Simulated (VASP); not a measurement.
A run of VASP 6.6.1 is set up as follows.

File INCAR:

```
SYSTEM = Mn
PREC     = Accurate       ! precision mode
ENCUT    = 520            ! plane-wave cutoff, eV
EDIFF    = 1E-6           ! SCF threshold, eV
ISMEAR   = -1             ! smearing method
SIGMA    = 0.06122561905347299 ! smearing width, eV
LREAL    = .FALSE.        ! projectors in reciprocal space
LASPH    = .TRUE.         ! aspherical terms in the spheres
NELM     = 80             ! most SCF steps
ALGO     = Normal         ! electronic algorithm
ISIF     = 2              ! what is computed and relaxed
LWAVE    = .FALSE.        ! write WAVECAR
LCHARG   = .FALSE.        ! write CHGCAR
GGA      = PE             ! functional
NBANDS   = 12             ! bands
```

KPOINTS

```
regular mesh
0
G
  53 53 53
  0 0 0
```

File POSCAR:

```
Mn
1.0
    0.0000000000      1.7862458381      1.7862458381
    1.7862458381      0.0000000000      1.7862458381
    1.7862458381      1.7862458381      0.0000000000
Mn
1
Direct
    0.0000000000      0.0000000000      0.0000000000
```

Potentials or basis: VASP PAW PBE potentials, release 64 (Mn_pv).

The run is started by

```bash
$ cat potpaw_PBE.64/Mn_pv/POTCAR > POTCAR
$ mpirun -np 1 vasp_std > vasp.out
```

Estimate the band gap on the k mesh.

zero (an odd number of electrons rules out a gap without spin polarisation).

Estimate the pressure.

-14.6 GPa.

Caveat: the cell stands under tension; the run has no spin polarisation. Spin polarisation is off, so any magnetic state and its effect on volume and gap are missing.

Cost: the PBE single point behind this needed 4 min of wall time on one MPI rank of virtual AMD Turin. The host was shared with other jobs, which can slow a run.
